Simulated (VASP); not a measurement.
Input of a VASP 6.6.1 run:

File INCAR:

```
PREC = Accurate
ENCUT = 600
EDIFF = 1E-6
ISMEAR = 0
SIGMA = 0.1
LREAL = False
LASPH = True
NELM = 80
ALGO = Normal
ISIF = 3
LWAVE = False
LCHARG = False
GGA = PE
IBRION = 2
NSW = 90
EDIFFG = -0.04
```

File KPOINTS:

```
regular mesh
0
Gamma
  4 4 6
```

File POSCAR:

```
Ge2F3
1.0
    2.6879714244     -4.0655795718      0.0000000000
    2.6879714244      4.0655795718      0.0000000000
    0.0000000000      0.0000000000      3.4718453732
Ge F
2 3
Direct
    0.0000000000      0.5000000000      0.0000000000
    0.5000000000      0.0000000000      0.0000000000
    0.6546016042      0.3453983958      0.5000000000
    0.3453983958      0.6546016042      0.5000000000
    0.0000000000      0.0000000000      0.5000000000
```

Potentials or basis: VASP PAW PBE potentials, release 64 (Ge_d, F).

Command:

```bash
$ cat potpaw_PBE.64/Ge_d/POTCAR potpaw_PBE.64/F/POTCAR > POTCAR
$ mpirun -np 1 vasp_std > vasp.out
```

(1) What does it give for the band gap on the k mesh?

(2) What does it give for the relaxed volume?

Results:

(1) zero (an odd number of electrons rules out a gap without spin polarisation).

(2) 15.38 Å³/atom.

Caveat: an odd number of electrons without spin polarisation forces a metal; a magnetic or distorted state may lie lower.

Cost: the PBE cell relaxation behind this (5 atoms in its input) took 79 s of wall time on one MPI rank of Intel Xeon 6975P-C (Granite Rapids). The host was shared with other jobs.
